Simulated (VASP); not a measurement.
Ti11VO24 (a cell with a defect), 36 atoms in the cell. The cell holds a defect, 36 atoms: a = 6.497 Å, b = 6.497 Å, c = 8.877 Å, α = 90.00°, β = 90.00°, γ = 90.00°. 

```yaml
Program: VASP 6.6.1
Task: relaxation of the atoms
Functional: PBE
Potentials_or_basis: VASP PAW PBE potentials, release 64 (V_sv, Ti_sv, O)
Cutoff: 520 eV
k_mesh: 4 × 4 × 3
Occupations: fermi-dirac, width 0.01 eV
Spin: no spin polarisation
Dipole_correction: no
Charge: 1
Further_INCAR_settings: LREAL = Auto; ALGO = Normal; EDIFF = 1e-06; IBRION = 2; EDIFFG = -0.02; NSW = 70; NELECT = 288.0
```

Potentials or basis: VASP PAW PBE potentials, release 64 (V_sv, Ti_sv, O).

The run is started by

```bash
$ cat potpaw_PBE.64/V_sv/POTCAR potpaw_PBE.64/Ti_sv/POTCAR potpaw_PBE.64/O/POTCAR > POTCAR
$ mpirun -np 1 vasp_std > vasp.out
```

Hardware: 1 × NVIDIA H100 80GB with 1 thread of AMD EPYC 7R13 Processor (Zen 3), with other jobs on the host.

**Question.** Estimate the wall time of this run.

**Answer.** It took 64 min on 1 × NVIDIA H100 80GB with 1 thread of AMD EPYC 7R13 Processor (Zen 3), on a shared host, peak memory 1.9 GiB. Counts: scf iterations 110, k points 18, ion steps 10.
